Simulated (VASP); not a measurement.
# Ir (P6_3/mmc) in VASP: relaxation of cell and atoms with r2SCAN

Aim: the relaxation of cell and atoms of Ir with r2SCAN.

Program: VASP 6.6.1. These are calculated values, not measurements. Logs are shortened: lines on timing, memory, paths and dates and some standing lists are left out, and cuts for length are marked.

## (1) The cell of the first run

The structure is hexagonal, space group P6_3/mmc (No. 194). The conventional cell has a = 2.639 Å, b = 2.639 Å, c = 4.166 Å, α = 90.00°, β = 90.00°, γ = 120.00°. Within 3.4 Å of Ir (site symmetry -6m2) lie 12 Ir at 2.58 to 2.64 Å.

This isn't the form of Ir at room conditions, which is fcc.

## (2) Relaxation of cell and atoms, r2SCAN

File POSCAR:

```
Ir
1.0
    2.6390622030      0.0000000000      0.0000000000
   -1.3195311015      2.2854949100      0.0000000000
    0.0000000000      0.0000000000      4.1657580652
Ir
2
Direct
    0.3333333333      0.6666666667      0.2500000000
    0.6666666667      0.3333333333      0.7500000000
```

File INCAR.step1:

```
ALGO = Normal ; EDIFF = 1E-4
ENCUT = 600 ; GGA = PE
ISMEAR = 0 ; LASPH = True
LCHARG = False ; LREAL = False
LWAVE = True ; NELM = 80
PREC = Accurate ; SIGMA = 0.1
```

File INCAR.step2:

```
ALGO = Normal ; EDIFF = 1E-7
EDIFFG = -0.05 ; ENCUT = 600
IBRION = 2 ; ISIF = 3
ISMEAR = 0 ; ISTART = 1
LASPH = True ; LCHARG = False
LMIXTAU = True ; LREAL = False
LWAVE = False ; METAGGA = R2SCAN
NELM = 80 ; NSW = 80
PREC = Accurate ; SIGMA = 0.1
```

File KPOINTS:

```
k-points
0
Gamma
  12 12 6
```

Potentials or basis: VASP PAW PBE potentials, release 64 (Ir).

Started as:

```sh
> cat potpaw_PBE.64/Ir/POTCAR > POTCAR
> cp INCAR.step1 INCAR
> mpirun -np 1 vasp_std > vasp.out
> cp INCAR.step2 INCAR
> mpirun -np 1 vasp_std > vasp.out
```

OUTCAR:

```text
EDIFF = 1E-7
   EDIFFG = -0.05
   ENCUT = 600
   IBRION = 2
   ISIF = 3
   ISMEAR = 0
   ISTART = 1
   LASPH = True
   LREAL = False
   METAGGA = R2SCAN
   NELM = 80
   NSW = 80
   PREC = Accurate

 ion  position               nearest neighbor table
   1  0.333  0.667  0.250-   2 2.58   2 2.58   2 2.58   2 2.58   2 2.58   2 2.58
   2  0.667  0.333  0.750-   1 2.58   1 2.58   1 2.58   1 2.58   1 2.58   1 2.58

  LATTYP: Found a hexagonal cell.
 ALAT       =     2.6390622030
 C/A-ratio  =     1.5784993853

  Lattice vectors:

 A1 = (   2.6390622030,   0.0000000000,   0.0000000000)
 A2 = (  -1.3195311015,   2.2854949100,   0.0000000000)
 A3 = (   0.0000000000,   0.0000000000,   4.1657580652)

Analysis of symmetry for initial positions (statically):
=====================================================================
 Subroutine PRICEL returns:
 Original cell was already a primitive cell.

 Routine SETGRP: Setting up the symmetry group for a
 hexagonal supercell.

 Subroutine GETGRP returns: Found 24 space group operations
 (whereof 12 operations were pure point group operations)
 out of a pool of 24 trial point group operations.

The static configuration has the point symmetry D_3d.
 The point group associated with its full space group is D_6h.

Analysis of symmetry for dynamics (positions and initial velocities):
=====================================================================
 Subroutine PRICEL returns:
 Original cell was already a primitive cell.

 Routine SETGRP: Setting up the symmetry group for a
 hexagonal supercell.

 Subroutine GETGRP returns: Found 24 space group operations
 (whereof 12 operations were pure point group operations)
 out of a pool of 24 trial point group operations.

The dynamic configuration has the point symmetry D_3d.
 The point group associated with its full space group is D_6h.

 Subroutine INISYM returns: Found 24 space group operations
 (whereof 12 operations are pure point group operations),
 and found     1 'primitive' translations

----------------------------------------------------------------------------------------

                                     Primitive cell

  volume of cell :      25.1260

  direct lattice vectors                    reciprocal lattice vectors
     2.639062203  0.000000000  0.000000000     0.378922482  0.218770997  0.000000000
    -1.319531101  2.285494910  0.000000000     0.000000000  0.437541994  0.000000000
     0.000000000  0.000000000  4.165758065     0.000000000  0.000000000  0.240052347

  length of vectors
     2.639062203  2.639062203  4.165758065     0.437541994  0.437541994  0.240052347

  position of ions in fractional coordinates (direct lattice)
     0.333333333  0.666666667  0.250000000
     0.666666667  0.333333333  0.750000000

  ion indices of the primitive-cell ions
   primitive index   ion index
                 1           1
                 2           2

----------------------------------------------------------------------------------------

 KPOINTS: k-points

Automatic generation of k-mesh.
 Grid dimensions read from file:
 generate k-points for:   12   12    6

 Generating k-lattice:

  Cartesian coordinates                     Fractional coordinates (reciprocal lattice)
     0.031576873  0.018230916  0.000000000     0.083333333  0.000000000  0.000000000
     0.000000000  0.036461833  0.000000000     0.000000000  0.083333333  0.000000000
     0.000000000  0.000000000  0.040008724     0.000000000  0.000000000  0.166666667

  Length of vectors
     0.036461833  0.036461833  0.040008724

  Shift w.r.t. Gamma in fractional coordinates (k-lattice)
     0.000000000  0.000000000  0.000000000

 Subroutine IBZKPT returns following result:
 ===========================================

 Found     76 irreducible k-points:

 Following reciprocal coordinates:
            Coordinates               Weight
  0.000000  0.000000  0.000000      1.000000
  0.083333  0.000000  0.000000      6.000000
  0.166667  0.000000  0.000000      6.000000
  0.250000  0.000000  0.000000      6.000000
  0.333333  0.000000  0.000000      6.000000
  0.416667  0.000000  0.000000      6.000000
[... 16 lines left out ...]
  0.250000  0.000000  0.166667     12.000000
  0.333333  0.000000  0.166667     12.000000
 [... further k-points ...]
   k-points           NKPTS =     76   k-points in BZ     NKDIM =     76   number of bands    NBANDS=     13
   number of dos      NEDOS =    301   number of ions     NIONS =      2
   total plane-waves  NPLWV =  20736
   dimension x,y,z NGX =    24 NGY =   24 NGZ =   36
   dimension x,y,z NGXF=    48 NGYF=   48 NGZF=   72
   ions per type =               2
   NGX,Y,Z   is equivalent  to a cutoff of  15.12, 15.12, 14.37 a.u.
   NGXF,Y,Z  is equivalent  to a cutoff of  30.24, 30.24, 28.73 a.u.
 SYSTEM =  unknown system
   PREC   = accura    normal or accurate (medium, high low for compatibility)
   ISTART =      1    job   : 0-new  1-cont  2-samecut
   ICHARG =      0    charge: 1-file 2-atom 10-const
   ISPIN  =      1    spin polarized calculation?
   LNONCOLLINEAR =      F non collinear calculations
   LSORBIT =      F    spin-orbit coupling
   LASPH  =      T    aspherical Exc in radial PAW
   ENCUT  =  600.0 eV  44.10 Ry    6.64 a.u.   5.27  5.27  8.32*2*pi/ulx,y,z
   NELM   =     80;   NELMIN=  2; NELMDL=  0     # of ELM steps
   EDIFF  = 0.1E-06   stopping-criterion for ELM
   LREAL  =      F    real-space projection
   EDIFFG = -.5E-01   stopping-criterion for IOM
   NSW    =     80    number of steps for IOM
   IBRION =      2    ionic relax: 0-MD 1-quasi-New 2-CG
   NFREE  =      1    steps in history (QN), initial steepest desc. (CG)
   ISIF   =      3    stress and relaxation
   ISYM   =      2    0-nonsym 1-usesym 2-fastsym
   POTIM  = 0.5000    time-step for ionic-motion
   TEBEG  =    0.0;   TEEND  =   0.0 temperature during run
   PSTRESS=    0.0 pullay stress
   NELECT =      18.0000    total number of electrons
   NUPDOWN=      -1.0000    fix difference up-down
   EMIN   =  10.00;   EMAX   =-10.00  energy-range for DOS
   EFERMI =   0.00;   METHOD = LEGACY
   ISMEAR =     0;   SIGMA  =   0.10  broadening in eV -4-tet -1-fermi 0-gaus
   EFERMI_NEDOS =   21; number of points for ismear=-14 and -15
   IALGO  =     38    algorithm
   IMIX   =      4    mixing-type and parameters
     AMIX     =   0.40;   BMIX     =  1.00
     AMIX_MAG =   1.60;   BMIX_MAG =  1.00
  volume/ion in A,a.u.               =      12.56        84.78
  Fermi-wavevector in a.u.,A,eV,Ry     =   1.464843  2.768152 29.194898  2.145764
  Thomas-Fermi vector in A             =   2.580771
   LORBIT       =      0    0 simple, 1 ext, 2 COOP (PROOUT), +10 PAW based schemes
   METAGGA = R2SCAN    functional components
   LHFCALC =     F    Hartree Fock is set to
   AEXX    =    0.0000 exact exchange contribution
   IVDW    =     0    specifies the selected vdW correction
   LEPSILON=     F    determine dielectric tensor
   LRPA    =     F    only Hartree local field effects (RPA)
 conjugate gradient relaxation of ions
 non-spin polarized calculation
 Gauss-broadening in eV      SIGMA  =   0.10
  energy-cutoff  :      600.00
  volume of cell :       25.13
 maximum number of plane-waves:       855
 NGX is ok and might be reduce to    24

--------------------------------------- Ionic step        1  -------------------------------------------

 number of electron      18.0000000 magnetization

 Free energy of the ion-electron system (eV)
  ---------------------------------------------------
  ext. energy  EPLUGINS =         0.00000000
  ---------------------------------------------------
  free energy    TOTEN  =      -103.84414061 eV

  energy without entropy =     -103.83377013  energy(sigma->0) =     -103.83895537

------------------------ aborting loop because EDIFF is reached ----------------------------------------

  FORCE on cell =-STRESS in cart. coord.  units (eV):
  Direction    XX          YY          ZZ          XY          YZ          ZX
  --------------------------------------------------------------------------------------
  -------------------------------------------------------------------------------------
  Total        9.9986996      9.9986996     13.3456626     -0.0000000      0.0000000      0.0000000
  in kB      637.5733755    637.5733755    850.9945787     -0.0000000      0.0000000      0.0000000
  external PRESSURE =     708.7137766 kB  Pullay stress =       0.0000000 kB
[... 863 lines left out ...]
 k-point    24 :       0.3333    0.0000    0.1667
  band No.  band energies     occupation
      1       1.6338      2.00000
      2       2.8325      2.00000
      3       3.8758      2.00000
      4       4.8375      2.00000
      5       6.1539      2.00000
      6       6.1571      2.00000
      7       7.1273      2.00000
      8       9.1321      2.00000
      9       9.2529      2.00000
     10       9.2535      2.00000
     11      10.6047      0.00000
     12      15.0214      0.00000
     13      18.9166      0.00000

 [... further k-points ...]

[... ionic steps 4 to 7 ...]

--------------------------------------- Ionic step        8  -------------------------------------------

 number of electron      18.0000000 magnetization

------------------------ aborting loop because EDIFF is reached ----------------------------------------

  FORCE on cell =-STRESS in cart. coord.  units (eV):
  Direction    XX          YY          ZZ          XY          YZ          ZX
  --------------------------------------------------------------------------------------
  -------------------------------------------------------------------------------------
  Total       -0.1130321     -0.1130321     -0.1284057      0.0000000      0.0000000      0.0000000
  in kB       -6.2966064     -6.2966064     -7.1530090      0.0000000      0.0000000      0.0000000
  external PRESSURE =      -6.5820739 kB  Pullay stress =       0.0000000 kB
[... 57 lines left out ...]
  energy  without entropy=     -104.5551816871  energy(sigma->0) =     -104.56145211

--------------------------------------- Ionic step       10  -------------------------------------------

 number of electron      18.0000000 magnetization

 Free energy of the ion-electron system (eV)
  ---------------------------------------------------
  ext. energy  EPLUGINS =         0.00000000
  ---------------------------------------------------
  free energy    TOTEN  =      -104.56855813 eV

  energy without entropy =     -104.55599661  energy(sigma->0) =     -104.56227737

 E-fermi :  10.0648     XC(G=0): -15.2344

 val. band max:       10.0304819499   @ k =   0.3333   0.1667   0.1667
 cond. band min:      10.0694591123   @ k =   0.3333   0.2500   0.3333
 fundamental gap:      0.0389771624
 Fermi energy:        10.0647850086

 k-point     1 :       0.0000    0.0000    0.0000
  band No.  band energies     occupation
      1      -1.4474      2.00000
      2       1.6675      2.00000
      3       5.9696      2.00000
      4       6.1461      2.00000
      5       6.1461      2.00000
      6       6.7926      2.00000
      7       6.7926      2.00000
      8       7.6859      2.00000
      9       7.6859      2.00000
     10       9.2316      2.00000
     11      10.3383      0.00011
     12      10.3383      0.00011
[... 398 lines left out ...]
  FREE ENERGIE OF THE ION-ELECTRON SYSTEM (eV)
  ---------------------------------------------------
  free  energy   TOTEN  =      -104.5685581288 eV

  energy  without entropy=     -104.5559966110  energy(sigma->0) =     -104.56227737

 reached required accuracy - stopping structural energy minimisation
```

It took 16 min on 1 thread of Intel Xeon Platinum 8259CL at 2.50GHz (Skylake/Cascade Lake), shared host; peak memory 0.19 GiB.

Results:

| Item | Value |
| --- | --- |
| Free energy | -104.5686 eV |
| Relaxed volume | 14.35 Å³/atom |
| Relaxed cell | a = 2.727 Å, b = 2.727 Å, c = 4.456 Å, α = 90.00°, β = 90.00°, γ = 120.00° |
| Space group after relaxing (to 0.1 Å) | P6_3/mmc (No. 194) |
| Pressure after relaxing | 0.0 GPa |
| Band gap on the k mesh | zero (bands 9 and 10 overlap by 3.42 eV) |

Final structure:
```
CELL_PARAMETERS angstrom
2.72744 0.00000 0.00000
-1.36372 2.36203 0.00000
0.00000 0.00000 4.45625
ATOMIC_POSITIONS crystal
Ir 0.33333 0.66667 0.25000
Ir 0.66667 0.33333 0.75000
```

Levels at points of the mesh, in eV from the Fermi level:
| k point | band 7 | band 8 | band 9 | band 10 | band 11 | band 12 |
| --- | --- | --- | --- | --- | --- | --- |
| (0.00, 0.00, 0.00) | -3.27 | -2.38 | -2.38 | -0.83 | 0.27 | 0.27 |
| (0.50, 0.00, 0.00) | -3.09 | 0.76 | 0.93 | 1.17 | 3.06 | 4.59 |
| (0.00, 0.00, 0.50) | -4.03 | -4.03 | -0.50 | -0.50 | -0.50 | -0.50 |
| (0.50, 0.00, 0.50) | -0.95 | -0.95 | 1.00 | 1.00 | 2.09 | 2.09 |

Caveat: the PAW data sets were made with another functional, which shifts forces and pressure a little; spin-orbit coupling is left out, which moves the levels of the heavy elements.

The gap in the log of VASP goes by the Fermi energy; the results here count the filled bands.